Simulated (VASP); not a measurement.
# AlN (P1) in VASP: settings compared

The runs below take AlN through single point, with r2SCAN, PBE.

Program: VASP 6.6.1. These are calculated values, not measurements. Logs are shortened: lines on timing, memory, paths and dates and some standing lists are left out, and cuts for length are marked.

### 1 The cell of the first run

The typed cell holds 72 atoms: a = 9.386 Å, b = 9.386 Å, c = 10.034 Å, α = 90.00°, β = 90.00°, γ = 120.00°.

### 2 Single point, r2SCAN

Contents of POSCAR:

```
AlN
1.0
    9.3857640000      0.0000000000      0.0000000000
   -4.6928820000      8.1283110000      0.0000000000
    0.0000000000      0.0000000000     10.0339100000
Al N
36 36
Direct
    0.2226260000      0.1164380000      0.2459310000
    0.1153400000      0.2211180000      0.4986010000
    0.2247280000      0.1069610000      0.7481810000
    0.1092440000      0.2165440000      0.9936300000
    0.2218840000      0.4454590000      0.2526380000
    0.1075050000      0.5538520000      0.4916100000
    0.2236200000      0.4431130000      0.7514750000
    0.1133590000      0.5600110000      0.9987250000
    0.2142550000      0.7731160000      0.2458440000
    0.1021920000      0.8969960000      0.4900430000
    0.2215610000      0.7749180000      0.7521970000
    0.1062630000      0.8885530000      1.0010520000
    0.5535700000      0.1181290000      0.2504790000
    0.4435260000      0.2212500000      0.4988470000
    0.5549310000      0.1126980000      0.7488280000
    0.4438130000      0.2236390000      1.0035040000
    0.5588620000      0.4419340000      0.2449620000
    0.4457160000      0.5520090000      0.4954280000
    0.5558360000      0.4480410000      0.7544340000
    0.4437250000      0.5549380000      0.9994620000
    0.5522290000      0.7743520000      0.2480460000
    0.4408560000      0.8870250000      0.4933560000
    0.5524290000      0.7757190000      0.7473780000
    0.4472290000      0.8849850000      1.0035730000
    0.8877760000      0.1139220000      0.2506200000
    0.7748080000      0.2239690000      0.5035790000
    0.8904870000      0.1090650000      0.7466490000
    0.7830610000      0.2257220000      0.9967540000
    0.8902850000      0.4475930000      0.2516540000
    0.7720600000      0.5569130000      0.4962010000
    0.8850590000      0.4465570000      0.7516820000
    0.7765900000      0.5657610000      0.9999230000
    0.8886610000      0.7696670000      0.2471360000
    0.7733730000      0.8879440000      0.5031760000
    0.8942790000      0.7740450000      0.7571820000
    0.7735980000      0.8934050000      0.9965610000
    0.2303190000      0.1117820000      0.4401850000
    0.1142200000      0.2270250000      0.1902340000
    0.2152890000      0.1100940000      0.9396690000
    0.1097460000      0.2225170000      0.6850320000
    0.2200760000      0.4350830000      0.4346980000
    0.1158050000      0.5461730000      0.1935400000
    0.2196980000      0.4418680000      0.9364240000
    0.1109200000      0.5522070000      0.6946160000
    0.2210150000      0.7755390000      0.4469580000
    0.1026500000      0.8934570000      0.1874410000
    0.2300650000      0.7675270000      0.9464360000
    0.1151510000      0.8868280000      0.6915720000
    0.5548030000      0.1073650000      0.4485620000
    0.4363000000      0.2068550000      0.1898670000
    0.5536460000      0.1095220000      0.9480920000
    0.4467030000      0.2180230000      0.6996210000
    0.5500320000      0.4422870000      0.4447720000
    0.4425970000      0.5493790000      0.1930230000
    0.5507200000      0.4472950000      0.9458270000
    0.4451850000      0.5545440000      0.6893200000
    0.5570480000      0.7779870000      0.4357620000
    0.4346500000      0.8888560000      0.1947570000
    0.5542640000      0.7817190000      0.9404860000
    0.4434580000      0.8825890000      0.6876170000
    0.8882560000      0.1092400000      0.4387870000
    0.7812320000      0.2245170000      0.1866500000
    0.8892270000      0.1132480000      0.9378070000
    0.7772640000      0.2250640000      0.6832240000
    0.8913180000      0.4470210000      0.4412190000
    0.7745160000      0.5530370000      0.1937610000
    0.8980370000      0.4358520000      0.9314120000
    0.7819620000      0.5582670000      0.6891120000
    0.8891150000      0.7793620000      0.4375730000
    0.7759240000      0.8893670000      0.1892310000
    0.8959130000      0.7783590000      0.9419440000
    0.7809510000      0.8861830000      0.6862030000
```

Contents of INCAR.step1:

```
ALGO = Normal
EDIFF = 1E-5
ENCUT = 660
GGA = PE
GGA_COMPAT = False
ISMEAR = 0
KPAR = 4
LASPH = True
LCHARG = False
LREAL = Auto
LWAVE = True
NBANDS = 186
NELM = 120
PREC = Accurate
SIGMA = 0.01
```

Contents of INCAR.step2:

```
ALGO = Normal
EDIFF = 1E-6
ENCUT = 660
GGA_COMPAT = False
ISIF = 2
ISMEAR = 0
ISTART = 1
KPAR = 4
LASPH = True
LCHARG = False
LMIXTAU = True
LREAL = Auto
LWAVE = False
METAGGA = R2SCAN
NBANDS = 186
NELM = 120
PREC = Accurate
SIGMA = 0.01
```

Contents of KPOINTS:

```
k-points
0
Gamma
  3 3 2
```

Potentials or basis: VASP PAW PBE potentials, release 64 (Al, N).

The run is started by

```
$ cat potpaw_PBE.64/Al/POTCAR potpaw_PBE.64/N/POTCAR > POTCAR
$ cp INCAR.step1 INCAR
$ mpirun -np 4 vasp_std > vasp.out
$ cp INCAR.step2 INCAR
$ mpirun -np 4 vasp_std > vasp.out
```

OUTCAR:

```text
EDIFF = 1E-6
   ENCUT = 660
   ISIF = 2
   ISMEAR = 0
   ISTART = 1
   LASPH = True
   LREAL = Auto
   METAGGA = R2SCAN
   NELM = 120
   PREC = Accurate

 ion  position               nearest neighbor table
   1  0.223  0.116  0.246-  50 1.83  38 1.87  46 1.91  37 1.95  16 3.02  10 3.03   2 3.07   4 3.07
                            12 3.08   5 3.09  13 3.10  17 3.11  14 3.11  25 3.13   9 3.18  33 3.20
   2  0.115  0.221  0.499-  41 1.85  40 1.87  37 1.92  61 1.94  10 2.98   1 3.07   5 3.07  14 3.08
                            27 3.09   3 3.09  25 3.10  18 3.10   7 3.11   6 3.16  34 3.17  26 3.21
   3  0.225  0.107  0.748-  52 1.87  48 1.88  39 1.92  40 1.98   4 3.07  14 3.07  15 3.07   2 3.09
                            12 3.10  11 3.10  10 3.11  35 3.11  16 3.12  27 3.15  19 3.16   7 3.16
   4  0.109  0.217  0.994-  39 1.81  63 1.88  43 1.92  38 1.97   7 3.05  27 3.05  12 3.07   3 3.07
                             1 3.07  36 3.09  28 3.11  16 3.11  25 3.15  20 3.16   5 3.20   8 3.20
   5  0.222  0.445  0.253-  42 1.78  41 1.83  38 1.88  54 1.89   6 3.00  18 3.04   2 3.07   1 3.09
                            21 3.09   9 3.11  20 3.12  29 3.12  25 3.12   8 3.13  17 3.18   4 3.20
   6  0.108  0.554  0.492-  65 1.83  45 1.86  41 1.97  44 2.04  29 2.99   5 3.00   9 3.04  26 3.11
                            22 3.13   2 3.16  30 3.16  11 3.17  31 3.17  18 3.18   7 3.19  10 3.25
   7  0.224  0.443  0.751-  43 1.86  44 1.89  56 1.91  40 1.91   4 3.05  20 3.06   8 3.09  19 3.10
                            23 3.10   2 3.11  11 3.12  27 3.13  18 3.14   3 3.16   6 3.19  31 3.19
   8  0.113  0.560  0.999-  47 1.77  67 1.88  43 1.93  42 1.96   9 3.03  11 3.03   7 3.09  24 3.09
                            31 3.10  12 3.12  28 3.12  29 3.12  20 3.12   5 3.13  32 3.19   4 3.20
   9  0.214  0.773  0.246-  58 1.86  42 1.92  46 1.97  45 2.02   8 3.03  33 3.04   6 3.04  29 3.05
[... 89 lines left out ...]
  71  0.896  0.778  0.942-  12 1.81  32 1.83  35 1.85  36 2.01
  72  0.781  0.886  0.686-  34 1.84  27 1.91  23 1.96  35 1.97

  LATTYP: Found a hexagonal cell.
 ALAT       =     9.3857640000
 C/A-ratio  =     1.0690562857

  Lattice vectors:

 A1 = (   9.3857640000,   0.0000000000,   0.0000000000)
 A2 = (  -4.6928820000,   8.1283110000,   0.0000000000)
 A3 = (   0.0000000000,   0.0000000000,  10.0339100000)

Analysis of symmetry for initial positions (statically):
=====================================================================
 Subroutine PRICEL returns:
 Original cell was already a primitive cell.

 Routine SETGRP: Setting up the symmetry group for a
 hexagonal supercell.

 Subroutine GETGRP returns: Found  1 space group operations
 (whereof  1 operations were pure point group operations)
 out of a pool of 24 trial point group operations.

The static configuration has the point symmetry C_1 .

Analysis of symmetry for dynamics (positions and initial velocities):
=====================================================================
 Subroutine PRICEL returns:
 Original cell was already a primitive cell.

 Routine SETGRP: Setting up the symmetry group for a
 hexagonal supercell.

 Subroutine GETGRP returns: Found  1 space group operations
 (whereof  1 operations were pure point group operations)
 out of a pool of 24 trial point group operations.

The dynamic configuration has the point symmetry C_1 .

 Subroutine INISYM returns: Found  1 space group operations
 (whereof  1 operations are pure point group operations),
 and found     1 'primitive' translations

----------------------------------------------------------------------------------------

                                     Primitive cell

  volume of cell :     765.4911

  direct lattice vectors                    reciprocal lattice vectors
     9.385764000  0.000000000  0.000000000     0.106544337  0.061513394  0.000000000
    -4.692882000  8.128311000  0.000000000     0.000000000  0.123026789  0.000000000
[... 183 lines left out ...]
  0.333333  0.000000  0.000000      2.000000
  0.000000  0.333333  0.000000      2.000000
 -0.333333  0.333333  0.000000      2.000000
  0.333333  0.333333  0.000000      2.000000
  0.000000  0.000000  0.500000      1.000000
  0.333333  0.000000  0.500000      2.000000
  0.000000  0.333333  0.500000      2.000000
 -0.333333  0.333333  0.500000      2.000000
  0.333333  0.333333  0.500000      2.000000
   k-points           NKPTS =     10   k-points in BZ     NKDIM =     10   number of bands    NBANDS=    186
   number of dos      NEDOS =    301   number of ions     NIONS =     72
   total plane-waves  NPLWV = 537600
   dimension x,y,z NGX =    80 NGY =   80 NGZ =   84
   dimension x,y,z NGXF=   160 NGYF=  160 NGZF=  168
   ions per type =              36  36
   NGX,Y,Z   is equivalent  to a cutoff of  14.17, 14.17, 13.92 a.u.
   NGXF,Y,Z  is equivalent  to a cutoff of  28.34, 28.34, 27.83 a.u.
 SYSTEM =  unknown system
   PREC   = accura    normal or accurate (medium, high low for compatibility)
   ISTART =      1    job   : 0-new  1-cont  2-samecut
   ICHARG =      0    charge: 1-file 2-atom 10-const
   ISPIN  =      1    spin polarized calculation?
   LNONCOLLINEAR =      F non collinear calculations
   LSORBIT =      F    spin-orbit coupling
   LASPH  =      T    aspherical Exc in radial PAW
   ENCUT  =  660.0 eV  48.51 Ry    6.96 a.u.  19.66 19.66 21.02*2*pi/ulx,y,z
   NELM   =    120;   NELMIN=  2; NELMDL=  0     # of ELM steps
   EDIFF  = 0.1E-05   stopping-criterion for ELM
   LREAL  =      T    real-space projection
   EDIFFG = 0.1E-04   stopping-criterion for IOM
   NSW    =      0    number of steps for IOM
   IBRION =     -1    ionic relax: 0-MD 1-quasi-New 2-CG
   NFREE  =      0    steps in history (QN), initial steepest desc. (CG)
   ISIF   =      2    stress and relaxation
   ISYM   =      2    0-nonsym 1-usesym 2-fastsym
   POTIM  = 0.5000    time-step for ionic-motion
   TEBEG  =    0.0;   TEEND  =   0.0 temperature during run
   PSTRESS=    0.0 pullay stress
   NELECT =     288.0000    total number of electrons
   NUPDOWN=      -1.0000    fix difference up-down
   EMIN   =  10.00;   EMAX   =-10.00  energy-range for DOS
   EFERMI =   0.00;   METHOD = LEGACY
   ISMEAR =     0;   SIGMA  =   0.01  broadening in eV -4-tet -1-fermi 0-gaus
   EFERMI_NEDOS =   21; number of points for ismear=-14 and -15
   IALGO  =     38    algorithm
   IMIX   =      4    mixing-type and parameters
     AMIX     =   0.40;   BMIX     =  1.00
     AMIX_MAG =   1.60;   BMIX_MAG =  1.00
  volume/ion in A,a.u.               =      10.63        71.75
  Fermi-wavevector in a.u.,A,eV,Ry     =   1.181841  2.233355 19.003903  1.396747
  Thomas-Fermi vector in A             =   2.318106
   LORBIT       =      0    0 simple, 1 ext, 2 COOP (PROOUT), +10 PAW based schemes
   METAGGA = R2SCAN    functional components
   LHFCALC =     F    Hartree Fock is set to
   AEXX    =    0.0000 exact exchange contribution
   IVDW    =     0    specifies the selected vdW correction
   LEPSILON=     F    determine dielectric tensor
   LRPA    =     F    only Hartree local field effects (RPA)
 non-spin polarized calculation
 Gauss-broadening in eV      SIGMA  =   0.01
  energy-cutoff  :      660.00
  volume of cell :      765.49
 maximum number of plane-waves:     29490
 NGX is ok and might be reduce to    80

 number of electron     288.0000001 magnetization

 Free energy of the ion-electron system (eV)
  ---------------------------------------------------
  ext. energy  EPLUGINS =         0.00000000
  ---------------------------------------------------
  free energy    TOTEN  =      -688.12675340 eV

  energy without entropy =     -688.12675340  energy(sigma->0) =     -688.12675340

 E-fermi :   5.9522     XC(G=0): -11.3186

 val. band max:        5.8927412231   @ k =   0.0000   0.0000   0.0000
 cond. band min:      10.3063678468   @ k =   0.0000   0.0000   0.0000
 fundamental gap:      4.4136266238
 Fermi energy:         5.9522060545

 k-point     1 :       0.0000    0.0000    0.0000
  band No.  band energies     occupation
      1     -10.2619      2.00000
      2      -9.4873      2.00000
      3      -9.4091      2.00000
      4      -9.2498      2.00000
      5      -9.1798      2.00000
      6      -9.1208      2.00000
[... 1579 lines left out ...]
    155      12.3765      0.00000
    156      12.4152      0.00000
 [bands above 156 left out]

------------------------ aborting loop because EDIFF is reached ----------------------------------------

  FORCE on cell =-STRESS in cart. coord.  units (eV):
  Direction    XX          YY          ZZ          XY          YZ          ZX
  --------------------------------------------------------------------------------------
  -------------------------------------------------------------------------------------
  Total      -13.7993190    -14.5736410    -19.3100504      2.4885382     -2.1580908      2.4325129
  in kB      -28.8820552    -30.5027156    -40.4160481      5.2085249     -4.5168966      5.0912636
  external PRESSURE =     -33.2669397 kB  Pullay stress =       0.0000000 kB

 VOLUME and BASIS-vectors are now :
 -----------------------------------------------------------------------------
  energy-cutoff  :      660.00
  volume of cell :      765.49
      direct lattice vectors                 reciprocal lattice vectors
     9.385764000  0.000000000  0.000000000     0.106544337  0.061513394  0.000000000
    -4.692882000  8.128311000  0.000000000     0.000000000  0.123026789  0.000000000
     0.000000000  0.000000000 10.033910000     0.000000000  0.000000000  0.099662046

 POSITION                                       TOTAL-FORCE (eV/Angst)
 -----------------------------------------------------------------------------------
      1.54309      0.94644      2.46765        -0.685872     -0.664208      0.566020
      0.04487      1.79732      5.00292        -0.909454     -0.209783     -0.249628
      1.60729      0.86941      7.50718        -0.813932      0.292060      0.157769
      0.00912      1.76014      9.96999        -0.863851      1.457191      1.102304
     -0.00794      3.62083      2.53495         1.312296     -1.145151     -0.555523
     -1.59015      4.50188      4.93277         1.133204      0.079575      1.989764
[... 64 lines left out ...]
      4.75608      6.32674      9.45138        -1.713894     -0.099658     -0.010319
      3.17107      7.20317      6.88530        -0.189982     -0.236962      1.617728
 -----------------------------------------------------------------------------------
    total drift:                               -0.009275      0.013217     -0.006155

  FREE ENERGIE OF THE ION-ELECTRON SYSTEM (eV)
  ---------------------------------------------------
  free  energy   TOTEN  =      -688.1267533972 eV

  energy  without entropy=     -688.1267533972  energy(sigma->0) =     -688.12675340
```

Wall time 46 min (4 MPI ranks of Intel Xeon 6975P-C (Granite Rapids), shared host); peak memory 2 GiB.

Results:

```yaml
Free_energy: -688.1268 eV
Pressure: -3.3 GPa
Largest_force: 3.460 eV/Å
Band_gap_on_the_k_mesh: 4.41 eV
```

Forces in eV/Å, atoms in the order of the input:
```
Al  -0.686 -0.664  0.566
Al  -0.909 -0.210 -0.250
Al  -0.814  0.292  0.158
Al  -0.864  1.457  1.102
Al   1.312 -1.145 -0.556
Al   1.133  0.080  1.990
Al  -0.704  0.064 -0.737
Al   0.891 -2.467  0.229
Al   0.374  0.488  0.902
Al   2.529 -1.462  1.782
Al   0.780 -0.429 -0.598
Al   1.895  0.582 -0.136
Al   2.033 -1.839  0.425
Al   0.806 -0.160  1.213
Al   1.247 -1.227  0.525
Al  -0.023 -0.931 -0.935
Al  -1.628 -0.690  0.970
Al  -1.532  0.757  0.536
Al   0.346 -0.553 -0.724
Al  -1.491  0.238  0.444
Al  -0.050  0.565  0.047
Al   0.439 -0.509  1.024
Al   0.325  0.259 -0.094
Al  -1.036  1.119  0.426
Al   0.598 -0.400 -0.145
Al   0.985 -0.247 -1.182
Al  -0.597  0.488 -0.404
Al  -0.589 -0.721  0.388
Al   0.879 -1.118 -0.217
Al   1.109  0.132  0.801
Al   1.637 -0.508 -1.492
Al   1.050 -2.002  0.044
Al  -1.823  1.867  0.528
Al   0.318  0.292 -1.338
Al  -0.381  0.758 -1.895
Al   0.707 -0.004  0.773
N   -1.267  0.284 -0.679
N   -0.261 -0.711 -0.527
N    1.618 -0.484 -0.097
N    1.018 -0.429  0.753
N   -0.147  1.303  1.208
N   -2.759  1.791 -0.827
N    0.744  0.085  0.950
N   -0.315  0.163 -1.019
N   -1.266  0.315 -1.916
N    1.375 -0.899  0.483
N   -2.114  2.328 -0.742
N   -0.860  0.183 -0.158
N   -0.547  1.144 -1.604
N   -0.494  2.789 -0.059
N    0.230  0.368 -1.032
N   -1.141  1.383 -1.209
N    1.407 -0.426 -1.381
N    0.281  0.549 -0.620
N    1.491 -0.106 -0.323
N    0.169 -0.127 -0.042
N   -0.288 -0.594  0.579
N    1.294 -0.043 -0.184
N    1.194 -1.064 -0.334
N   -0.341  0.920  0.284
N   -0.064  0.283  0.497
N   -0.976  0.320  0.659
N    0.155 -0.732 -0.419
N    0.125 -0.439  2.085
N   -1.410 -0.407 -0.643
N    0.864 -0.043 -1.081
N   -2.233  1.764  1.967
N   -1.111 -0.248  0.451
N   -0.912 -0.633 -0.314
N    0.175 -0.402 -0.485
N   -1.714 -0.100 -0.010
N   -0.190 -0.237  1.618
```

Caveat: the cell stands under tension; the PAW data sets were made with another functional, which shifts forces and pressure a little.

(Part 1 of 2 ends here.)
